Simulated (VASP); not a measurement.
# Zn (P6_3/mmc) in VASP: notebook

Runs on Zn. Level: LDA. Tasks: single point.

All numbers are computed with VASP 6.6.1; they aren't measurements. Logs are shortened: lines on timing, memory, paths and dates and some standing lists are left out, and cuts for length are marked.

## (1) The cell of the first run

Symmetry: P6_3/mmc, No. 194, hexagonal system. The conventional cell has a = 2.567 Å, b = 2.567 Å, c = 9.537 Å, α = 90.00°, β = 90.00°, γ = 120.00°. Zn (site symmetry -3m) has 12 Zn at 2.57 to 2.81 Å within 3.4 Å. Within 3.4 Å of Zn (site symmetry -6m2) lie 12 Zn at 2.57 to 2.81 Å.

## (2) Single point, LDA (13.61 Å³/atom)

Contents of INCAR:

```
PREC     = Accurate       # precision mode
ENCUT    = 520            # plane-wave cutoff, eV
EDIFF    = 1E-7           # SCF threshold, eV
ISMEAR   = -1             # smearing method
SIGMA    = 0.1            # smearing width, eV
LREAL    = False          # projectors in reciprocal space
LASPH    = True           # aspherical terms in the spheres
NELM     = 60             # most SCF steps
ALGO     = Normal         # electronic algorithm
ISIF     = 2              # what is computed and relaxed
LWAVE    = False          # write WAVECAR
LCHARG   = True           # write CHGCAR
LELF     = True           # ELF
LVHAR    = True         
NBANDS   = 32             # bands
```

Contents of KPOINTS:

```
Automatic mesh
0
Gamma
  16 16 4
```

Contents of POSCAR:

```
Zn
1.0
    2.5669489199      0.0000000000      0.0000000000
   -1.2834744599      2.2230429749      0.0000000000
    0.0000000000      0.0000000000      9.5369918520
Zn
4
Direct
    0.0000000000      1.0000000000      0.0000000000
    0.0000000000      0.0000000000      0.5000000000
    0.3333333333      0.6666666667      0.2500000000
    0.6666666667      0.3333333333      0.7500000000
```

Potentials or basis: VASP PAW LDA potentials, release 64 (Zn).

On the command line:

```console
> cat potpaw_LDA.64/Zn/POTCAR > POTCAR
> mpirun -np 1 vasp_std > vasp.out
```

OUTCAR:

```text
PREC = Accurate
   ENCUT = 520
   EDIFF = 1E-7
   ISMEAR = -1
   LREAL = False
   LASPH = True
   NELM = 60
   ISIF = 2

 ion  position               nearest neighbor table
   1  0.000  0.000  0.000-   3 2.81   4 2.81   4 2.81   3 2.81   4 2.81   3 2.81
   2  0.000  0.000  0.500-   3 2.81   4 2.81   4 2.81   3 2.81   4 2.81   3 2.81
   3  0.333  0.667  0.250-   1 2.81   2 2.81   1 2.81   2 2.81   1 2.81   2 2.81
   4  0.667  0.333  0.750-   1 2.81   2 2.81   1 2.81   2 2.81   1 2.81   2 2.81

  LATTYP: Found a hexagonal cell.
 ALAT       =     2.5669489199
 C/A-ratio  =     3.7153025438

  Lattice vectors:

 A1 = (   2.5669489199,   0.0000000000,   0.0000000000)
 A2 = (  -1.2834744599,   2.2230429749,   0.0000000000)
 A3 = (   0.0000000000,   0.0000000000,   9.5369918520)

Analysis of symmetry for initial positions (statically):
=====================================================================
 Subroutine PRICEL returns:
 Original cell was already a primitive cell.

 Routine SETGRP: Setting up the symmetry group for a
 hexagonal supercell.

 Subroutine GETGRP returns: Found 24 space group operations
 (whereof 12 operations were pure point group operations)
 out of a pool of 24 trial point group operations.

The static configuration has the point symmetry D_3d.
 The point group associated with its full space group is D_6h.

Analysis of symmetry for dynamics (positions and initial velocities):
=====================================================================
 Subroutine PRICEL returns:
 Original cell was already a primitive cell.

 Routine SETGRP: Setting up the symmetry group for a
 hexagonal supercell.

 Subroutine GETGRP returns: Found 24 space group operations
 (whereof 12 operations were pure point group operations)
 out of a pool of 24 trial point group operations.

The dynamic configuration has the point symmetry D_3d.
 The point group associated with its full space group is D_6h.

 Subroutine INISYM returns: Found 24 space group operations
 (whereof 12 operations are pure point group operations),
 and found     1 'primitive' translations

----------------------------------------------------------------------------------------

                                     Primitive cell

  volume of cell :      54.4223

  direct lattice vectors                    reciprocal lattice vectors
     2.566948920  0.000000000  0.000000000     0.389567549  0.224916929  0.000000000
    -1.283474460  2.223042975  0.000000000     0.000000000  0.449833859  0.000000000
     0.000000000  0.000000000  9.536991852     0.000000000  0.000000000  0.104854866

  length of vectors
     2.566948920  2.566948920  9.536991852     0.449833859  0.449833859  0.104854866

  position of ions in fractional coordinates (direct lattice)
     0.000000000  0.000000000  0.000000000
     0.000000000  0.000000000  0.500000000
     0.333333333  0.666666667  0.250000000
     0.666666667  0.333333333  0.750000000

  ion indices of the primitive-cell ions
   primitive index   ion index
                 1           1
                 2           2
                 3           3
                 4           4

----------------------------------------------------------------------------------------

 KPOINTS: Automatic mesh

Automatic generation of k-mesh.
 Grid dimensions read from file:
 generate k-points for:   16   16    4

 Generating k-lattice:

  Cartesian coordinates                     Fractional coordinates (reciprocal lattice)
     0.024347972  0.014057308  0.000000000     0.062500000  0.000000000  0.000000000
     0.000000000  0.028114616  0.000000000     0.000000000  0.062500000  0.000000000
     0.000000000  0.000000000  0.026213716     0.000000000  0.000000000  0.250000000

  Length of vectors
     0.028114616  0.028114616  0.026213716

  Shift w.r.t. Gamma in fractional coordinates (k-lattice)
     0.000000000  0.000000000  0.000000000

 Subroutine IBZKPT returns following result:
 ===========================================

 Found     90 irreducible k-points:

 Following reciprocal coordinates:
            Coordinates               Weight
  0.000000  0.000000  0.000000      1.000000
  0.062500  0.000000  0.000000      6.000000
  0.125000  0.000000  0.000000      6.000000
  0.187500  0.000000  0.000000      6.000000
  0.250000  0.000000  0.000000      6.000000
  0.312500  0.000000  0.000000      6.000000
[... 16 lines left out ...]
  0.187500  0.187500  0.000000      6.000000
  0.250000  0.187500  0.000000     12.000000
 [... further k-points ...]
   k-points           NKPTS =     90   k-points in BZ     NKDIM =     90   number of bands    NBANDS=     32
   number of dos      NEDOS =    301   number of ions     NIONS =      4
   total plane-waves  NPLWV =  28800
   dimension x,y,z NGX =    20 NGY =   20 NGZ =   72
   dimension x,y,z NGXF=    40 NGYF=   40 NGZF=  144
   ions per type =               4
   NGX,Y,Z   is equivalent  to a cutoff of  12.95, 12.95, 12.55 a.u.
   NGXF,Y,Z  is equivalent  to a cutoff of  25.91, 25.91, 25.10 a.u.
 SYSTEM =  unknown system
   PREC   = accura    normal or accurate (medium, high low for compatibility)
   ISTART =      0    job   : 0-new  1-cont  2-samecut
   ICHARG =      2    charge: 1-file 2-atom 10-const
   ISPIN  =      1    spin polarized calculation?
   LNONCOLLINEAR =      F non collinear calculations
   LSORBIT =      F    spin-orbit coupling
   LASPH  =      T    aspherical Exc in radial PAW
   ENCUT  =  520.0 eV  38.22 Ry    6.18 a.u.   4.77  4.77 17.73*2*pi/ulx,y,z
   NELM   =     60;   NELMIN=  2; NELMDL= -5     # of ELM steps
   EDIFF  = 0.1E-06   stopping-criterion for ELM
   LREAL  =      F    real-space projection
   EDIFFG = 0.1E-05   stopping-criterion for IOM
   NSW    =      0    number of steps for IOM
   IBRION =     -1    ionic relax: 0-MD 1-quasi-New 2-CG
   NFREE  =      0    steps in history (QN), initial steepest desc. (CG)
   ISIF   =      2    stress and relaxation
   ISYM   =      2    0-nonsym 1-usesym 2-fastsym
   POTIM  = 0.5000    time-step for ionic-motion
   TEBEG  =    0.0;   TEEND  =   0.0 temperature during run
   PSTRESS=    0.0 pullay stress
   NELECT =      48.0000    total number of electrons
   NUPDOWN=      -1.0000    fix difference up-down
   EMIN   =  10.00;   EMAX   =-10.00  energy-range for DOS
   EFERMI =   0.00;   METHOD = LEGACY
   ISMEAR =    -1;   SIGMA  =   0.10  broadening in eV -4-tet -1-fermi 0-gaus
   EFERMI_NEDOS =   21; number of points for ismear=-14 and -15
   IALGO  =     38    algorithm
   IMIX   =      4    mixing-type and parameters
     AMIX     =   0.40;   BMIX     =  1.00
     AMIX_MAG =   1.60;   BMIX_MAG =  1.00
  volume/ion in A,a.u.               =      13.61        91.81
  Fermi-wavevector in a.u.,A,eV,Ry     =   1.569988  2.966848 33.536500  2.464863
  Thomas-Fermi vector in A             =   2.671789
   LORBIT       =      0    0 simple, 1 ext, 2 COOP (PROOUT), +10 PAW based schemes
   GGA     = CA    functional components
   LHFCALC =     F    Hartree Fock is set to
   AEXX    =    0.0000 exact exchange contribution
   IVDW    =     0    specifies the selected vdW correction
   LEPSILON=     F    determine dielectric tensor
   LRPA    =     F    only Hartree local field effects (RPA)
 non-spin polarized calculation
  energy-cutoff  :      520.00
  volume of cell :       54.42
 maximum number of plane-waves:      1488
 NGX is ok and might be reduce to    20

 number of electron      48.0000044 magnetization

 Free energy of the ion-electron system (eV)
  ---------------------------------------------------
  ext. energy  EPLUGINS =         0.00000000
  ---------------------------------------------------
  free energy    TOTEN  =        -7.49659696 eV

  energy without entropy =       -7.47879793  energy(sigma->0) =       -7.48769744

 E-fermi :   3.7441     XC(G=0): -12.4901

 val. band max:        3.7166353624   @ k =   0.3750   0.2500   0.0000
 cond. band min:       3.8097808624   @ k =   0.3750   0.0625   0.0000
 fundamental gap:      0.0931455000
 Fermi energy:         3.7441215315

 k-point     1 :       0.0000    0.0000    0.0000
  band No.  band energies     occupation
      1      -7.5997      2.00000
      2      -6.1961      2.00000
      3      -6.1923      2.00000
      4      -5.4985      2.00000
      5      -4.6279      2.00000
      6      -4.3719      2.00000
[... 24 lines left out ...]
     31      22.6440      0.00000
     32      23.4683      0.00000

 k-point     2 :       0.0625    0.0000    0.0000
  band No.  band energies     occupation
      1      -7.4744      2.00000
      2      -6.0869      2.00000
      3      -6.0831      2.00000
      4      -5.4378      2.00000
      5      -4.6101      2.00000
      6      -4.4157      2.00000
[... 24 lines left out ...]
     31      21.7093      0.00000
     32      21.8968      0.00000

 k-point     3 :       0.1250    0.0000    0.0000
  band No.  band energies     occupation
      1      -7.1047      2.00000
      2      -5.7797      2.00000
      3      -5.7762      2.00000
      4      -5.2750      2.00000
      5      -4.5669      2.00000
      6      -4.5175      2.00000
[... 24 lines left out ...]
     31      18.9453      0.00000
     32      19.7335      0.00000

 k-point     4 :       0.1875    0.0000    0.0000
  band No.  band energies     occupation
      1      -6.5185      2.00000
      2      -5.3713      2.00000
      3      -5.3695      2.00000
      4      -5.0788      2.00000
      5      -4.6220      2.00000
      6      -4.5821      2.00000
[... 24 lines left out ...]
     31      18.2488      0.00000
     32      19.3208      0.00000

 k-point     5 :       0.2500    0.0000    0.0000
  band No.  band energies     occupation
      1      -5.8177      2.00000
      2      -5.1301      2.00000
      3      -5.1207      2.00000
      4      -4.9715      2.00000
      5      -4.6903      2.00000
      6      -4.6863      2.00000
[... 584 lines left out ...]
     31      11.1771      0.00000
     32      12.9468      0.00000

 k-point    22 :       0.4375    0.1250    0.0000
  band No.  band energies     occupation
      1      -5.1331      2.00000
      2      -5.1247      2.00000
      3      -5.1021      2.00000
      4      -4.9820      2.00000
      5      -4.9080      2.00000
      6      -4.7292      2.00000
[... 24 lines left out ...]
     31      11.0438      0.00000
     32      12.8160      0.00000

 k-point    23 :       0.1875    0.1875    0.0000
  band No.  band energies     occupation
      1      -4.9385      2.00000
      2      -4.8646      2.00000
      3      -4.8325      2.00000
      4      -4.7210      2.00000
      5      -4.7203      2.00000
      6      -4.7184      2.00000
[... 24 lines left out ...]
     31      12.1767      0.00000
     32      12.2354      0.00000

 k-point    24 :       0.2500    0.1875    0.0000
  band No.  band energies     occupation
      1      -4.9101      2.00000
      2      -4.8827      2.00000
      3      -4.8244      2.00000
      4      -4.7513      2.00000
      5      -4.7086      2.00000
      6      -4.6632      2.00000
[... 24 lines left out ...]
     31      11.2973      0.00000
     32      12.6312      0.00000

 [... further k-points ...]

------------------------ aborting loop because EDIFF is reached ----------------------------------------

  FORCE on cell =-STRESS in cart. coord.  units (eV):
  Direction    XX          YY          ZZ          XY          YZ          ZX
  --------------------------------------------------------------------------------------
  -------------------------------------------------------------------------------------
  Total        0.3516884      0.3516884     -0.0115377      0.0000000     -0.0000000      0.0000000
  in kB       10.3536167     10.3536167     -0.3396680      0.0000000     -0.0000000      0.0000000
  external PRESSURE =       6.7891885 kB  Pullay stress =       0.0000000 kB

 VOLUME and BASIS-vectors are now :
 -----------------------------------------------------------------------------
  energy-cutoff  :      520.00
  volume of cell :       54.42
      direct lattice vectors                 reciprocal lattice vectors
     2.566948920  0.000000000  0.000000000     0.389567549  0.224916929  0.000000000
    -1.283474460  2.223042975  0.000000000     0.000000000  0.449833859  0.000000000
     0.000000000  0.000000000  9.536991852     0.000000000  0.000000000  0.104854866

 POSITION                                       TOTAL-FORCE (eV/Angst)
 -----------------------------------------------------------------------------------
      0.00000      0.00000      0.00000        -0.000000      0.000000      0.000000
      0.00000      0.00000      4.76850        -0.000000      0.000000      0.000000
     -0.00000      1.48203      2.38425         0.000000     -0.000000      0.000000
      1.28347      0.74101      7.15274        -0.000000      0.000000     -0.000000
 -----------------------------------------------------------------------------------
    total drift:                                0.000000     -0.000000      0.000000

  FREE ENERGIE OF THE ION-ELECTRON SYSTEM (eV)
  ---------------------------------------------------
  free  energy   TOTEN  =        -7.4965969584 eV

  energy  without entropy=       -7.4787979299  energy(sigma->0) =       -7.48769744
```

It took 2 min on 1 thread of Intel Xeon Platinum 8259CL at 2.50GHz (Skylake/Cascade Lake), shared host; peak memory 0.22 GiB.

What came out:

```yaml
Free_energy: -7.4966 eV
Pressure: 0.7 GPa
Band_gap_on_the_k_mesh: zero (bands 24 and 25 overlap by 4.39 eV)
```

Stress tensor (GPa, compression positive):
```
 1.04  0.00  0.00
 0.00  1.04  0.00
 0.00  0.00 -0.03
```

## (3) Single point, LDA (14.15 Å³/atom)

This run uses another cell than the first one, of 14.15 Å³/atom.

Contents of INCAR:

```
ALGO = Normal
EDIFF = 1E-6
ENCUT = 520
ISIF = 2
ISMEAR = -1
LASPH = True
LCHARG = False
LREAL = False
LWAVE = False
NBANDS = 32
NELM = 60
PREC = Accurate
SIGMA = 0.1
```

Contents of KPOINTS:

```
k-points
0
Gamma
  16 16 4
```

Contents of POSCAR:

```
Zn
1.0
    2.6007284374      0.0000000000      0.0000000000
   -1.3003642187      2.2522968951      0.0000000000
    0.0000000000      0.0000000000      9.6624929790
Zn
4
Direct
    0.0000000000      1.0000000000      0.0000000000
    0.0000000000      0.0000000000      0.5000000000
    0.3333333333      0.6666666667      0.2500000000
    0.6666666667      0.3333333333      0.7500000000
```

Potentials or basis: VASP PAW LDA potentials, release 64 (Zn).

On the command line:

```console
> cat potpaw_LDA.64/Zn/POTCAR > POTCAR
> mpirun -np 1 vasp_std > vasp.out
```

It took 2.1 min on 1 thread of Intel Xeon Platinum 8259CL at 2.50GHz (Skylake/Cascade Lake), shared host; peak memory 0.23 GiB.

It converged, with:

```yaml
Free_energy: -7.4797 eV
Pressure: -3.1 GPa
Band_gap_on_the_k_mesh: zero (bands 24 and 25 overlap by 4.38 eV)
```

Stress tensor (GPa, compression positive):
```
-3.19  0.00  0.00
 0.00 -3.19  0.00
 0.00  0.00 -2.91
```

Levels at points of the mesh, in eV from the Fermi level:
| k point | band 21 | band 22 | band 23 | band 24 | band 25 | band 26 | band 27 | band 28 |
| --- | --- | --- | --- | --- | --- | --- | --- | --- |
| (0.00, 0.00, 0.00) | -7.40 | -7.28 | -7.28 | -3.99 | -3.06 | 4.78 | 4.78 | 14.16 |
| (0.50, 0.00, 0.00) | -3.01 | -2.54 | -2.06 | -1.75 | 0.03 | 0.10 | 3.16 | 4.06 |
| (0.00, 0.00, 0.50) | -7.32 | -7.32 | -6.43 | -6.43 | 0.28 | 0.28 | 9.90 | 9.90 |
| (0.50, 0.00, 0.50) | -2.79 | -2.79 | -2.03 | -2.03 | 0.74 | 0.74 | 2.00 | 2.00 |

Caveat: the cell stands under tension.

(Continued in part 2 of 2.)

The gap in the log of VASP goes by the Fermi energy; the results here count the filled bands.